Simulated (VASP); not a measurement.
Here is a VASP 6.6.1 calculation.

File INCAR:

```
SYSTEM = Pt
ALGO = Normal ; EDIFF = 1E-6
ENCUT = 500 ; GGA = PE
GGA_COMPAT = .False. ; ISIF = 2
ISMEAR = 0 ; LASPH = .True.
LCHARG = .False. ; LREAL = .False.
LWAVE = .False. ; NBANDS = 11
NELM = 120 ; PREC = Accurate
SIGMA = 0.1
```

File KPOINTS:

```
k-points
0
Gamma
  8 8 8
  0 0 0
```

The input POSCAR:

```
Pt
1.0
    0.0000000000      1.9715751809      1.9715751809
    1.9715751809      0.0000000000      1.9715751809
    1.9715751809      1.9715751809      0.0000000000
Pt
1
Direct
    0.0000000000      0.0000000000      0.0000000000
```

Potentials or basis: VASP PAW PBE potentials, release 64 (Pt).

Command:

```sh
$ cat potpaw_PBE.64/Pt/POTCAR > POTCAR
$ mpirun -np 1 vasp_std > vasp.out
```

(1) Predict the pressure.

(2) What does it give for the band gap on the k mesh?

Answers

(1) 4.2 GPa.

(2) zero (bands 5 and 6 overlap by 2.16 eV).

Caveat: the cell stands under pressure; spin-orbit coupling is left out, which moves the levels of the heavy elements.

Cost: the PBE single point behind this took 4.7 s of wall time on one MPI rank of Intel Xeon (Emerald Rapids). The host was shared, so the time is rough.
